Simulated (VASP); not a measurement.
# TaS2 (P-3m1) in VASP: single point with HSE06

Aim: the single point of TaS2 with HSE06.

Program: VASP 6.6.1. These are calculated values, not measurements. Logs are shortened: lines on timing, memory, paths and dates and some standing lists are left out, and cuts for length are marked.

## Step 1: The cell of the first run

It takes space group P-3m1 (No. 164, trigonal). The conventional cell has a = 3.350 Å, b = 3.350 Å, c = 5.860 Å, α = 90.00°, β = 90.00°, γ = 120.00°. Within 3.2 Å of Ta (site symmetry -3m) lie 6 S at 2.43 Å. Within 3.2 Å of S (site symmetry 3m) lie 3 Ta at 2.43 Å.

## Step 2: Single point, HSE06

POSCAR

```
TaS2
1.0
    3.3500000000      0.0000000000      0.0000000000
   -1.6750000000      2.9011851027      0.0000000000
    0.0000000000      0.0000000000      5.8600000000
Ta S
1 2
Direct
    0.0000000000      0.0000000000      0.0000000000
    0.6666666667      0.3333333333      0.7500000000
    0.3333333333      0.6666666667      0.2500000000
```

INCAR.step1

```
SYSTEM = TaS2
PREC     = Accurate       ! precision mode
ENCUT    = 400            ! plane-wave cutoff, eV
EDIFF    = 1E-5           ! SCF threshold, eV
ISMEAR   = -1             ! smearing method
SIGMA    = 0.05           ! smearing width, eV
LREAL    = .False.        ! projectors in reciprocal space
LASPH    = .True.         ! aspherical terms in the spheres
NELM     = 120            ! most SCF steps
ALGO     = Normal         ! electronic algorithm
ISIF     = 2              ! what is computed and relaxed
LWAVE    = .True.         ! write WAVECAR
NBANDS   = 18             ! bands
GGA      = PE             ! functional
GGA_COMPAT= .False.
```

INCAR.step2

```
SYSTEM = TaS2
PREC     = Accurate       ! precision mode
ENCUT    = 400            ! plane-wave cutoff, eV
EDIFF    = 1E-6           ! SCF threshold, eV
ISMEAR   = -1             ! smearing method
SIGMA    = 0.05           ! smearing width, eV
LREAL    = .False.        ! projectors in reciprocal space
LASPH    = .True.         ! aspherical terms in the spheres
NELM     = 120            ! most SCF steps
ALGO     = Normal         ! electronic algorithm
ISIF     = 2              ! what is computed and relaxed
LWAVE    = .False.        ! write WAVECAR
LCHARG   = .True.         ! write CHGCAR
GGA      = PE             ! functional
LHFCALC  = .True.         ! exact exchange
HFSCREEN = 0.2079         ! screening, 1/A
PRECFOCK = Normal       
LELF     = .True.         ! ELF
LVHAR    = .True.       
NBANDS   = 18             ! bands
ISTART   = 1            
GGA_COMPAT= .False.
```

KPOINTS

```
Automatic mesh
0
Gamma
  5 5 3
  0 0 0
```

Potentials or basis: VASP PAW PBE potentials, release 64 (Ta_pv, S).

Command:

```bash
$ cat potpaw_PBE.64/Ta_pv/POTCAR potpaw_PBE.64/S/POTCAR > POTCAR
$ cp INCAR.step1 INCAR
$ mpirun -np 1 vasp_std > vasp.out
$ cp INCAR.step2 INCAR
$ mpirun -np 1 vasp_std > vasp.out
```

OUTCAR:

```text
SYSTEM = TaS2
   PREC = Accurate
   ENCUT = 400
   EDIFF = 1E-6
   ISMEAR = -1
   LREAL = .False.
   LASPH = .True.
   NELM = 120
   ISIF = 2
   GGA = PE
   LHFCALC = .True.
   HFSCREEN = 0.2079
   PRECFOCK = Normal
   ISTART = 1

 ion  position               nearest neighbor table
   1  0.000  0.000  0.000-   2 2.43   3 2.43   2 2.43   3 2.43   2 2.43   3 2.43
   2  0.667  0.333  0.750-   1 2.43   1 2.43   1 2.43
   3  0.333  0.667  0.250-   1 2.43   1 2.43   1 2.43

  LATTYP: Found a hexagonal cell.
 ALAT       =     3.3500000000
 C/A-ratio  =     1.7492537313

  Lattice vectors:

 A1 = (   3.3500000000,   0.0000000000,   0.0000000000)
 A2 = (  -1.6750000000,   2.9011851027,   0.0000000000)
 A3 = (   0.0000000000,   0.0000000000,   5.8600000000)

Analysis of symmetry for initial positions (statically):
=====================================================================
 Subroutine PRICEL returns:
 Original cell was already a primitive cell.

 Routine SETGRP: Setting up the symmetry group for a
 hexagonal supercell.

 Subroutine GETGRP returns: Found 12 space group operations
 (whereof 12 operations were pure point group operations)
 out of a pool of 24 trial point group operations.

The static configuration has the point symmetry D_3d.

Analysis of symmetry for dynamics (positions and initial velocities):
=====================================================================
 Subroutine PRICEL returns:
 Original cell was already a primitive cell.

 Routine SETGRP: Setting up the symmetry group for a
 hexagonal supercell.

 Subroutine GETGRP returns: Found 12 space group operations
 (whereof 12 operations were pure point group operations)
 out of a pool of 24 trial point group operations.

The dynamic configuration has the point symmetry D_3d.

 Subroutine INISYM returns: Found 12 space group operations
 (whereof 12 operations are pure point group operations),
 and found     1 'primitive' translations

----------------------------------------------------------------------------------------

                                     Primitive cell

  volume of cell :      56.9532

  direct lattice vectors                    reciprocal lattice vectors
     3.350000000  0.000000000  0.000000000     0.298507463  0.172343364  0.000000000
    -1.675000000  2.901185103  0.000000000     0.000000000  0.344686728  0.000000000
[... 79 lines left out ...]
   NFREE  =      0    steps in history (QN), initial steepest desc. (CG)
   ISIF   =      2    stress and relaxation
   ISYM   =      3    0-nonsym 1-usesym 2-fastsym
   POTIM  = 0.5000    time-step for ionic-motion
   TEBEG  =    0.0;   TEEND  =   0.0 temperature during run
   PSTRESS=    0.0 pullay stress
   NELECT =      23.0000    total number of electrons
   NUPDOWN=      -1.0000    fix difference up-down
   EMIN   =  10.00;   EMAX   =-10.00  energy-range for DOS
   EFERMI =   0.00;   METHOD = LEGACY
   ISMEAR =    -1;   SIGMA  =   0.05  broadening in eV -4-tet -1-fermi 0-gaus
   EFERMI_NEDOS =   21; number of points for ismear=-14 and -15
   IALGO  =     38    algorithm
   IMIX   =      1    mixing-type and parameters
     AMIX     =   0.40;   BMIX     =  1.00
     AMIX_MAG =   1.60;   BMIX_MAG =  1.00
  volume/ion in A,a.u.               =      18.98       128.11
  Fermi-wavevector in a.u.,A,eV,Ry     =   1.210073  2.286706 19.922686  1.464276
  Thomas-Fermi vector in A             =   2.345631
   LORBIT       =      0    0 simple, 1 ext, 2 COOP (PROOUT), +10 PAW based schemes
   GGA     = PE    functional components
   LHFCALC =     T    Hartree Fock is set to
   PRECFOCK=normal    Normal, Fast or Accurate (Low or Medium for compatibility)
   ENCUT4O =  -1.0   cutoff for four orbital integrals eV
   NKREDX  =     1    reduce k-point grid by
   NKREDY  =     1    reduce k-point grid by
   NKREDZ  =     1    reduce k-point grid by
   AEXX    =    0.2500 exact exchange contribution
   HFSCREEN=    0.2079 screening length (either q_TF or 0.3 A-1)
   HFSCREENC=   0.2079 screening length for correlation (either q_TF or 0.3 A-1)
   ENCUTFOCK=  -1.0 apply spherical cutoff to Coloumb kernel
   IVDW    =     0    specifies the selected vdW correction
   LEPSILON=     F    determine dielectric tensor
   LRPA    =     F    only Hartree local field effects (RPA)
 non-spin polarized calculation
  energy-cutoff  :      400.00
  volume of cell :       56.95
 maximum number of plane-waves:      1063
 NGX is ok and might be reduce to    24

 number of electron      23.0000001 magnetization

 Free energy of the ion-electron system (eV)
  ---------------------------------------------------
  ext. energy  EPLUGINS =         0.00000000
  ---------------------------------------------------
  free energy    TOTEN  =       -27.23421513 eV

  energy without entropy =      -27.22763012  energy(sigma->0) =      -27.23092263

 E-fermi :   5.6387     XC(G=0):  -8.6859

 val. band max:        5.4799640889   @ k =   0.2000   0.0000   0.3333
 cond. band min:       5.6735409060   @ k =   0.0000   0.0000   0.3333
 fundamental gap:      0.1935768171
 Fermi energy:         5.6387460251

 k-point     1 :       0.0000    0.0000    0.0000
  band No.  band energies     occupation
      1     -32.3679      2.00000
      2     -32.3101      2.00000
      3     -32.3101      2.00000
      4     -11.5028      2.00000
      5      -9.2061      2.00000
      6      -2.4870      2.00000
[... 229 lines left out ...]
      5      -8.8932      2.00000
      6      -1.9180      2.00000
[... 10 lines left out ...]
     17      12.9148      0.00000
     18      13.6974      0.00000

------------------------ aborting loop because EDIFF is reached ----------------------------------------

  FORCE on cell =-STRESS in cart. coord.  units (eV):
  Direction    XX          YY          ZZ          XY          YZ          ZX
  --------------------------------------------------------------------------------------
  -------------------------------------------------------------------------------------
  Total        1.8632688      1.8632688      3.1005240     -0.0000000      0.0000000      0.0000000
  in kB       52.4165270     52.4165270     87.2223561     -0.0000000      0.0000000      0.0000000
  external PRESSURE =      64.0184700 kB  Pullay stress =       0.0000000 kB

 VOLUME and BASIS-vectors are now :
 -----------------------------------------------------------------------------
  energy-cutoff  :      400.00
  volume of cell :       56.95
      direct lattice vectors                 reciprocal lattice vectors
     3.350000000  0.000000000  0.000000000     0.298507463  0.172343364  0.000000000
    -1.675000000  2.901185103  0.000000000     0.000000000  0.344686728  0.000000000
     0.000000000  0.000000000  5.860000000     0.000000000  0.000000000  0.170648464

 POSITION                                       TOTAL-FORCE (eV/Angst)
 -----------------------------------------------------------------------------------
      0.00000      0.00000      0.00000        -0.000000     -0.000000      0.000000
      1.67500      0.96706      4.39500        -0.000000      0.000000     -0.773836
     -0.00000      1.93412      1.46500         0.000000     -0.000000      0.773836
 -----------------------------------------------------------------------------------
    total drift:                                0.000000      0.000000      0.000000

  FREE ENERGIE OF THE ION-ELECTRON SYSTEM (eV)
  ---------------------------------------------------
  free  energy   TOTEN  =       -27.2342151263 eV

  energy  without entropy=      -27.2276301247  energy(sigma->0) =      -27.23092263
```

Wall time 21 min (1 thread of AMD EPYC 9755, shared host); peak memory 0.24 GiB.

Results:

- Free energy: -27.2342 eV
- Pressure: 6.4 GPa
- Largest force: 0.774 eV/Å
- Band gap on the k mesh: zero (an odd number of electrons rules out a gap without spin polarisation)

Forces on the atoms (eV/Å):
```
Ta   0.000  0.000  0.000
S    0.000  0.000 -0.774
S    0.000  0.000  0.774
```

Levels at points of the mesh, in eV from the Fermi level:
```csv
k point,band 8,band 9,band 10,band 11,band 12,band 13,band 14,band 15
"(0.00, 0.00, 0.00)",-5.08,-1.89,-1.22,-1.22,0.06,0.06,0.45,4.61
```

Caveat: the k points lie up to 0.43 Å⁻¹ apart, too coarse for converged energies and pressures of a metal; the PAW data sets were made with another functional, which shifts forces and pressure a little; spin-orbit coupling is left out, which moves the levels of the heavy elements; this functional lacks dispersion, which binds layers or chains, so the pressure and a relaxed spacing across them are unreliable; an odd number of electrons without spin polarisation forces a metal; a magnetic or distorted state may lie lower.

The gap in the log of VASP goes by the Fermi energy; the results here count the filled bands.